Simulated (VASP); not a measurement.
Write the native input for VASP 6.6.1 that does the following.

- Task: single point
- Functional: PBE
- Potentials or basis: VASP PAW PBE potentials, release 64 (Ta_pv, N, H)
- Cutoff: 640 eV
- k mesh: 9 × 9 × 1
- Occupations: gaussian, width 0.1 eV
- Spin: collinear spin
- Starting moments: [0.0, 0.0, 0.0, 0.0, 0.0, 0.0, 1.0] μB
- Dipole correction: yes
- Second try: not_converged
- Further INCAR settings: ALGO = Normal; EDIFF = 1e-06; NBANDS = 38; AMIX = 0.1; BMIX = 0.0001; NELMDL = -8

The structure of Ta3HN3 lies in POSCAR:

```
Ta3HN3
1.0
    3.1228193035      0.0000000000      0.0000000000
    0.0000000000      3.1228193035      0.0000000000
    0.0000000000      0.0000000000     21.5908392430
Ta N H
3 3 1
Direct
    0.0000000000      0.0000000000      0.1852637572
    0.5000000000      0.5000000000      0.2890369107
    0.0000000000      0.0000000000      0.3832407719
    0.5000000000      0.5000000000      0.1852637572
    0.0000000000      0.0000000000      0.2843927699
    0.5000000000      0.5000000000      0.3978927890
    0.8750000000      0.8750000000      0.5576827796
```

These files were run (other wordings do the same):

INCAR

```
SYSTEM = Ta3HN3
  PREC = Accurate
  ENCUT = 640
  EDIFF = 1E-6
  ISMEAR = 0
  SIGMA = 0.1
  LREAL = .False.
  LASPH = .True.
  NELM = 300
  ALGO = Normal
  ISIF = 2
  LWAVE = .False.
  LCHARG = .True.
  ISPIN = 2
  MAGMOM = 0 0 0 0 0 0 1
  LORBIT = 11
  LMAXMIX = 4
  LDIPOL = .True.
  IDIPOL = 3
  DIPOL = 0.5 0.5 0.326
  GGA = PE
  LVHAR = .True.
  LVACPOTAV = .True.
  NBANDS = 38
  GGA_COMPAT = .False.
  NELMDL = -8
  AMIX = 0.1
  BMIX = 1E-4
  AMIX_MAG = 0.4
  BMIX_MAG = 1E-4
  KPAR = 4
```

KPOINTS

```
Automatic mesh
0
Gamma
  9 9 1
  0 0 0
```

Potentials or basis: VASP PAW PBE potentials, release 64 (Ta_pv, N, H).

Run with:

```bash
$ cat potpaw_PBE.64/Ta_pv/POTCAR potpaw_PBE.64/N/POTCAR potpaw_PBE.64/H/POTCAR > POTCAR
$ mpirun -np 4 vasp_std > vasp.out
```

Results of the run:

| Quantity | Value |
| --- | --- |
| Largest force | 1.116 eV/Å |
| Band gap on the k mesh | zero (filled and empty bands overlap) |
| Net moment | 0.99 μB per cell |
| Site moments | Ta +0.03, +0.01, -0.01; N +0.00, +0.01 (each value once); H +0.36 μB |
| Valence electrons inside the program's atomic spheres | Ta 8.77, 8.96, 8.80; N 3.68, 3.74, 3.63; H 0.38 |

Caveat: spin-orbit coupling is left out, which moves the levels of the heavy elements.

It took 8.6 min on 4 MPI ranks on Intel(R) Xeon(R) Platinum 8375C CPU @ 2.90GHz (Ice Lake) (shared host), peak memory 0.77 GiB a rank.
